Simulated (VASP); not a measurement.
# MgF2 (P4_2/mnm) in VASP: a series of runs

The runs below take MgF2 through single point, with PBE.

All numbers are computed with VASP 6.6.1; they aren't measurements. Logs are shortened: lines on timing, memory, paths and dates and some standing lists are left out, and cuts for length are marked.

## 1. The cell of the first run

It takes space group P4_2/mnm (No. 136, tetragonal). Conventional cell: a = 4.486 Å, b = 4.486 Å, c = 2.984 Å, α = 90.00°, β = 90.00°, γ = 90.00°. Mg (site symmetry mmm) has 6 F at 1.91 to 1.95 Å within 2.5 Å. F (site symmetry m2m) has 3 Mg at 1.91 to 1.95 Å and 1 F at 2.52 Å within 2.6 Å.

## 2. Single point, PBE (10.01 Å³/atom)

Input file INCAR:

```
  PREC = Accurate
  ENCUT = 840
  EDIFF = 1E-6
  ISMEAR = 0
  SIGMA = 0.02
  LREAL = F
  LASPH = T
  NELM = 120
  ALGO = Normal
  ISIF = 2
  LWAVE = F
  LCHARG = T
  GGA = PE
  LELF = T
  LVHAR = T
  NBANDS = 33
  GGA_COMPAT = F
```

Input file KPOINTS:

```
Automatic mesh
0
Gamma
  6 6 8
```

Input file POSCAR:

```
MgF2
1.0
    4.4863175560      0.0000000000      0.0000000000
    0.0000000000      4.4863175560      0.0000000000
    0.0000000000      0.0000000000      2.9843098227
Mg F
2 4
Direct
    0.0000000000      0.0000000000      0.0000000000
    0.5000000000      0.5000000000      0.5000000000
    0.3017591895      0.3017591895      0.0000000000
    0.1982408105      0.8017591895      0.5000000000
    0.6982408105      0.6982408105      0.0000000000
    0.8017591895      0.1982408105      0.5000000000
```

Potentials or basis: VASP PAW PBE potentials, release 64 (Mg_sv, F).

Command:

```console
cat potpaw_PBE.64/Mg_sv/POTCAR potpaw_PBE.64/F/POTCAR > POTCAR
mpirun -np 1 vasp_std > vasp.out
```

OUTCAR:

```text
PREC = Accurate
   ENCUT = 840
   EDIFF = 1E-6
   ISMEAR = 0
   LREAL = F
   LASPH = T
   NELM = 120
   ISIF = 2
   GGA = PE

 ion  position               nearest neighbor table
   1  0.000  0.000  0.000-   3 1.91   5 1.91   4 1.95   6 1.95   4 1.95   6 1.95
   2  0.500  0.500  0.500-   4 1.91   6 1.91   5 1.95   3 1.95   3 1.95   5 1.95
   3  0.302  0.302  0.000-   1 1.91   2 1.95   2 1.95
   4  0.198  0.802  0.500-   2 1.91   1 1.95   1 1.95
   5  0.698  0.698  0.000-   1 1.91   2 1.95   2 1.95
   6  0.802  0.198  0.500-   2 1.91   1 1.95   1 1.95

  LATTYP: Found a simple tetragonal cell.
 ALAT       =     4.4863175560
 C/A-ratio  =     0.6652025376

  Lattice vectors:

 A1 = (   4.4863175560,   0.0000000000,   0.0000000000)
 A2 = (   0.0000000000,   4.4863175560,   0.0000000000)
 A3 = (   0.0000000000,   0.0000000000,   2.9843098227)

Analysis of symmetry for initial positions (statically):
=====================================================================
 Subroutine PRICEL returns:
 Original cell was already a primitive cell.

 Routine SETGRP: Setting up the symmetry group for a
 simple tetragonal supercell.

 Subroutine GETGRP returns: Found 16 space group operations
 (whereof  8 operations were pure point group operations)
 out of a pool of 16 trial point group operations.

The static configuration has the point symmetry D_2h.
 The point group associated with its full space group is D_4h.

Analysis of symmetry for dynamics (positions and initial velocities):
=====================================================================
 Subroutine PRICEL returns:
 Original cell was already a primitive cell.

 Routine SETGRP: Setting up the symmetry group for a
 simple tetragonal supercell.

 Subroutine GETGRP returns: Found 16 space group operations
 (whereof  8 operations were pure point group operations)
 out of a pool of 16 trial point group operations.

The dynamic configuration has the point symmetry D_2h.
 The point group associated with its full space group is D_4h.

 Subroutine INISYM returns: Found 16 space group operations
 (whereof  8 operations are pure point group operations),
 and found     1 'primitive' translations

----------------------------------------------------------------------------------------

                                     Primitive cell
[... 92 lines left out ...]
   ICHARG =      2    charge: 1-file 2-atom 10-const
   ISPIN  =      1    spin polarized calculation?
   LNONCOLLINEAR =      F non collinear calculations
   LSORBIT =      F    spin-orbit coupling
   LASPH  =      T    aspherical Exc in radial PAW
   ENCUT  =  840.0 eV  61.74 Ry    7.86 a.u.  10.60 10.60  7.05*2*pi/ulx,y,z
   NELM   =    120;   NELMIN=  2; NELMDL= -5     # of ELM steps
   EDIFF  = 0.1E-05   stopping-criterion for ELM
   LREAL  =      F    real-space projection
[... 7 lines left out ...]
   TEBEG  =    0.0;   TEEND  =   0.0 temperature during run
   PSTRESS=    0.0 pullay stress
   NELECT =      48.0000    total number of electrons
   NUPDOWN=      -1.0000    fix difference up-down
   EMIN   =  10.00;   EMAX   =-10.00  energy-range for DOS
   EFERMI =   0.00;   METHOD = LEGACY
   ISMEAR =     0;   SIGMA  =   0.02  broadening in eV -4-tet -1-fermi 0-gaus
   EFERMI_NEDOS =   21; number of points for ismear=-14 and -15
   IALGO  =     38    algorithm
   IMIX   =      4    mixing-type and parameters
     AMIX     =   0.40;   BMIX     =  1.00
     AMIX_MAG =   1.60;   BMIX_MAG =  1.00
  volume/ion in A,a.u.               =      10.01        67.56
  Fermi-wavevector in a.u.,A,eV,Ry     =   1.519196  2.870865 31.401672  2.307958
  Thomas-Fermi vector in A             =   2.628215
   LORBIT       =      0    0 simple, 1 ext, 2 COOP (PROOUT), +10 PAW based schemes
   GGA     = PE    functional components
   LHFCALC =     F    Hartree Fock is set to
   AEXX    =    0.0000 exact exchange contribution
   IVDW    =     0    specifies the selected vdW correction
   LEPSILON=     F    determine dielectric tensor
   LRPA    =     F    only Hartree local field effects (RPA)
 non-spin polarized calculation
 Gauss-broadening in eV      SIGMA  =   0.02
  energy-cutoff  :      840.00
  volume of cell :       60.07
 maximum number of plane-waves:      3356
   NGX = 21   NGY = 21   NGZ = 15

 number of electron      47.9999974 magnetization

 Free energy of the ion-electron system (eV)
  ---------------------------------------------------
  ext. energy  EPLUGINS =         0.00000000
  ---------------------------------------------------
  free energy    TOTEN  =       -31.11604193 eV

  energy without entropy =      -31.11604193  energy(sigma->0) =      -31.11604193

 E-fermi :  -0.6478     XC(G=0): -10.3328

 val. band max:       -0.8445514112   @ k =   0.0000   0.0000   0.0000
 cond. band min:       6.8551391402   @ k =   0.0000   0.0000   0.0000
 fundamental gap:      7.6996905514
 Fermi energy:        -0.6478029238

 k-point     1 :       0.0000    0.0000    0.0000
  band No.  band energies     occupation
      1     -71.2898      2.00000
      2     -71.2883      2.00000
      3     -38.0819      2.00000
      4     -38.0819      2.00000
      5     -38.0479      2.00000
      6     -38.0479      2.00000
[... 853 lines left out ...]
     32      16.3297      0.00000
     33      17.6428      0.00000

 [... further k-points ...]

------------------------ aborting loop because EDIFF is reached ----------------------------------------

  FORCE on cell =-STRESS in cart. coord.  units (eV):
  Direction    XX          YY          ZZ          XY          YZ          ZX
  --------------------------------------------------------------------------------------
  -------------------------------------------------------------------------------------
  Total        5.8370258      5.8370258      5.8975166      0.0000000      0.0000000      0.0000000
  in kB      155.6962895    155.6962895    157.3098153      0.0000000      0.0000000      0.0000000
  external PRESSURE =     156.2341315 kB  Pullay stress =       0.0000000 kB

 VOLUME and BASIS-vectors are now :
 -----------------------------------------------------------------------------
  energy-cutoff  :      840.00
  volume of cell :       60.07
      direct lattice vectors                 reciprocal lattice vectors
     4.486317556  0.000000000  0.000000000     0.222899959  0.000000000  0.000000000
     0.000000000  4.486317556  0.000000000     0.000000000  0.222899959  0.000000000
     0.000000000  0.000000000  2.984309823     0.000000000  0.000000000  0.335085852

 POSITION                                       TOTAL-FORCE (eV/Angst)
 -----------------------------------------------------------------------------------
      0.00000      0.00000      0.00000         0.000000      0.000000      0.000000
      2.24316      2.24316      1.49215         0.000000      0.000000      0.000000
      1.35379      1.35379      0.00000        -0.006167     -0.006167      0.000000
      0.88937      3.59695      1.49215         0.006167     -0.006167      0.000000
      3.13253      3.13253      0.00000         0.006167      0.006167      0.000000
      3.59695      0.88937      1.49215        -0.006167      0.006167      0.000000
 -----------------------------------------------------------------------------------
    total drift:                                0.000000     -0.000000     -0.000000

  FREE ENERGIE OF THE ION-ELECTRON SYSTEM (eV)
  ---------------------------------------------------
  free  energy   TOTEN  =       -31.1160419270 eV

  energy  without entropy=      -31.1160419270  energy(sigma->0) =      -31.11604193
```

stdout:

```text
POSCAR found type information on POSCAR MgF
 POSCAR found :  2 types and       6 ions
 scaLAPACK will be used
 LDA part: xc-table for (Slater+PW92), standard interpolation
 POSCAR, INCAR and KPOINTS ok, starting setup
 FFT: planning ... GRIDC
 FFT: planning ... GRID_SOFT
 FFT: planning ... GRID
 WAVECAR not read
 entering main loop
```

Run time: 2 min. Hardware: 1 thread of Intel Xeon Platinum 8375C at 2.90GHz (Ice Lake), shared host; peak memory 0.31 GiB.

What came out:

- Free energy: -31.1160 eV
- Pressure: 15.6 GPa
- Largest force: 0.009 eV/Å
- Band gap on the k mesh: 7.70 eV

Forces in eV/Å, atoms in the order of the input:
```
Mg   0.000  0.000  0.000
Mg   0.000  0.000  0.000
F   -0.006 -0.006  0.000
F    0.006 -0.006  0.000
F    0.006  0.006  0.000
F   -0.006  0.006  0.000
```

Caveat: the cell stands under pressure. A k mesh can miss the band edges.

## 3. Single point, PBE (10.69 Å³/atom)

This run uses another cell than the first one, of 10.69 Å³/atom.

Input file INCAR:

```
PREC = Accurate
ENCUT = 840
EDIFF = 1E-6
ISMEAR = 0
SIGMA = 0.02
LREAL = False
LASPH = True
NELM = 120
ALGO = Normal
ISIF = 2
LWAVE = False
LCHARG = True
GGA = PE
LELF = True
LVHAR = True
NBANDS = 33
GGA_COMPAT = False
```

Input file KPOINTS:

```
regular mesh
0
Gamma
  6 6 8
```

Input file POSCAR:

```
MgF2
1.0
    4.5930589121      0.0000000000      0.0000000000
    0.0000000000      4.5930589121      0.0000000000
    0.0000000000      0.0000000000      3.0413407453
Mg F
2 4
Direct
    0.0000000000      0.0000000000      0.0000000000
    0.5000000000      0.5000000000      0.5000000000
    0.3024990315      0.3024990315      0.0000000000
    0.1975009685      0.8024990315      0.5000000000
    0.6975009685      0.6975009685      0.0000000000
    0.8024990315      0.1975009685      0.5000000000
```

Potentials or basis: VASP PAW PBE potentials, release 64 (Mg_sv, F).

Command:

```console
cat potpaw_PBE.64/Mg_sv/POTCAR potpaw_PBE.64/F/POTCAR > POTCAR
mpirun -np 1 vasp_std > vasp.out
```

OUTCAR:

```text
PREC = Accurate
   ENCUT = 840
   EDIFF = 1E-6
   ISMEAR = 0
   LREAL = False
   LASPH = True
   NELM = 120
   ISIF = 2
   GGA = PE

 ion  position               nearest neighbor table
   1  0.000  0.000  0.000-   3 1.96   5 1.96   4 1.99   6 1.99   4 1.99   6 1.99
   2  0.500  0.500  0.500-   4 1.96   6 1.96   5 1.99   3 1.99   3 1.99   5 1.99
   3  0.302  0.302  0.000-   1 1.96   2 1.99   2 1.99
   4  0.198  0.802  0.500-   2 1.96   1 1.99   1 1.99
   5  0.698  0.698  0.000-   1 1.96   2 1.99   2 1.99
   6  0.802  0.198  0.500-   2 1.96   1 1.99   1 1.99

  LATTYP: Found a simple tetragonal cell.
 ALAT       =     4.5930589121
 C/A-ratio  =     0.6621601864

  Lattice vectors:

 A1 = (   4.5930589121,   0.0000000000,   0.0000000000)
 A2 = (   0.0000000000,   4.5930589121,   0.0000000000)
 A3 = (   0.0000000000,   0.0000000000,   3.0413407453)

Analysis of symmetry for initial positions (statically):
=====================================================================
 Subroutine PRICEL returns:
 Original cell was already a primitive cell.

 Routine SETGRP: Setting up the symmetry group for a
 simple tetragonal supercell.

 Subroutine GETGRP returns: Found 16 space group operations
 (whereof  8 operations were pure point group operations)
 out of a pool of 16 trial point group operations.

The static configuration has the point symmetry D_2h.
 The point group associated with its full space group is D_4h.

Analysis of symmetry for dynamics (positions and initial velocities):
=====================================================================
 Subroutine PRICEL returns:
 Original cell was already a primitive cell.

 Routine SETGRP: Setting up the symmetry group for a
 simple tetragonal supercell.

 Subroutine GETGRP returns: Found 16 space group operations
 (whereof  8 operations were pure point group operations)
 out of a pool of 16 trial point group operations.

[... 131 lines left out ...]
  Fermi-wavevector in a.u.,A,eV,Ry     =   1.486160  2.808435 30.050797  2.208671
  Thomas-Fermi vector in A             =   2.599481
   LORBIT       =      0    0 simple, 1 ext, 2 COOP (PROOUT), +10 PAW based schemes
   GGA     = PE    functional components
   LHFCALC =     F    Hartree Fock is set to
   AEXX    =    0.0000 exact exchange contribution
   IVDW    =     0    specifies the selected vdW correction
   LEPSILON=     F    determine dielectric tensor
   LRPA    =     F    only Hartree local field effects (RPA)
 non-spin polarized calculation
 Gauss-broadening in eV      SIGMA  =   0.02
  energy-cutoff  :      840.00
  volume of cell :       64.16
 maximum number of plane-waves:      3578
 NGX is ok and might be reduce to    48

 number of electron      48.0000022 magnetization

 Free energy of the ion-electron system (eV)
  ---------------------------------------------------
  ext. energy  EPLUGINS =         0.00000000
  ---------------------------------------------------
  free energy    TOTEN  =       -31.40377727 eV

  energy without entropy =      -31.40377727  energy(sigma->0) =      -31.40377727

 E-fermi :  -1.1358     XC(G=0):  -9.9944

 val. band max:       -1.2631552171   @ k =   0.0000   0.0000   0.0000
 cond. band min:       5.9681559482   @ k =   0.0000   0.0000   0.0000
 fundamental gap:      7.2313111653
 Fermi energy:        -1.1357770406

 k-point     1 :       0.0000    0.0000    0.0000
  band No.  band energies     occupation
      1     -71.9828      2.00000
      2     -71.9814      2.00000
      3     -38.7666      2.00000
      4     -38.7666      2.00000
      5     -38.7382      2.00000
      6     -38.7382      2.00000
[... 853 lines left out ...]
     32      15.1480      0.00000
     33      16.6529      0.00000

 [... further k-points ...]

------------------------ aborting loop because EDIFF is reached ----------------------------------------

  FORCE on cell =-STRESS in cart. coord.  units (eV):
  Direction    XX          YY          ZZ          XY          YZ          ZX
  --------------------------------------------------------------------------------------
  -------------------------------------------------------------------------------------
  Total        2.5925950      2.5925950      2.6585788      0.0000000      0.0000000      0.0000000
  in kB       64.7405143     64.7405143     66.3882182      0.0000000      0.0000000      0.0000000
  external PRESSURE =      65.2897489 kB  Pullay stress =       0.0000000 kB

 VOLUME and BASIS-vectors are now :
 -----------------------------------------------------------------------------
  energy-cutoff  :      840.00
  volume of cell :       64.16
      direct lattice vectors                 reciprocal lattice vectors
     4.593058912  0.000000000  0.000000000     0.217719829  0.000000000  0.000000000
     0.000000000  4.593058912  0.000000000     0.000000000  0.217719829  0.000000000
     0.000000000  0.000000000  3.041340745     0.000000000  0.000000000  0.328802355

 POSITION                                       TOTAL-FORCE (eV/Angst)
 -----------------------------------------------------------------------------------
      0.00000      0.00000      0.00000         0.000000      0.000000     -0.000000
      2.29653      2.29653      1.52067         0.000000      0.000000     -0.000000
      1.38940      1.38940      0.00000        -0.006049     -0.006049      0.000000
      0.90713      3.68593      1.52067         0.006049     -0.006049     -0.000000
      3.20366      3.20366      0.00000         0.006049      0.006049     -0.000000
      3.68593      0.90713      1.52067        -0.006049      0.006049     -0.000000
 -----------------------------------------------------------------------------------
    total drift:                               -0.000000      0.000000     -0.000000

  FREE ENERGIE OF THE ION-ELECTRON SYSTEM (eV)
  ---------------------------------------------------
  free  energy   TOTEN  =       -31.4037772668 eV

  energy  without entropy=      -31.4037772668  energy(sigma->0) =      -31.40377727
```

stdout:

```text
POSCAR found type information on POSCAR MgF
 POSCAR found :  2 types and       6 ions
 scaLAPACK will be used
 LDA part: xc-table for (Slater+PW92), standard interpolation
 POSCAR, INCAR and KPOINTS ok, starting setup
 FFT: planning ... GRIDC
 FFT: planning ... GRID_SOFT
 FFT: planning ... GRID
 WAVECAR not read
 entering main loop
```

Run time: 2.3 min. Hardware: 1 thread of AMD EPYC 7R13 (Zen 3), shared host; peak memory 0.31 GiB.

Results:

```yaml
Free_energy: -31.4038 eV
Pressure: 6.5 GPa
Largest_force: 0.009 eV/Å
Band_gap_on_the_k_mesh: 7.23 eV
```

Forces in eV/Å, atoms in the order of the input:
```
Mg   0.000  0.000  0.000
Mg   0.000  0.000  0.000
F   -0.006 -0.006  0.000
F    0.006 -0.006  0.000
F    0.006  0.006  0.000
F   -0.006  0.006  0.000
```

Stress tensor (GPa, compression positive):
```
6.47 0.00 0.00
0.00 6.47 0.00
0.00 0.00 6.64
```

Levels at points of the mesh, in eV from the valence-band top:
| k point | band 20 | band 21 | band 22 | band 23 | band 24 | band 25 | band 26 | band 27 | band 28 | band 29 |
| --- | --- | --- | --- | --- | --- | --- | --- | --- | --- | --- |
| (0.00, 0.00, 0.00) | -1.25 | -0.73 | -0.32 | -0.32 | 0.00 | 7.23 | 12.38 | 12.38 | 13.85 | 14.61 |
| (0.50, 0.00, 0.00) | -1.40 | -0.99 | -0.99 | -0.38 | -0.38 | 9.66 | 9.66 | 13.64 | 13.64 | 15.73 |
| (0.50, 0.50, 0.00) | -1.30 | -0.97 | -0.97 | -0.79 | -0.79 | 11.42 | 11.42 | 11.44 | 11.44 | 17.58 |
| (0.00, 0.00, 0.50) | -1.45 | -1.19 | -1.19 | -0.87 | -0.87 | 11.99 | 11.99 | 15.09 | 15.09 | 15.57 |
| (0.50, 0.00, 0.50) | -1.39 | -0.74 | -0.74 | -0.68 | -0.68 | 12.90 | 12.90 | 13.65 | 13.65 | 15.97 |
| (0.50, 0.50, 0.50) | -1.41 | -0.62 | -0.62 | -0.48 | -0.48 | 13.44 | 13.44 | 13.52 | 13.52 | 14.77 |

Caveat: the cell stands under pressure. A k mesh can miss the band edges.

(Part 1 of 2 ends here.)
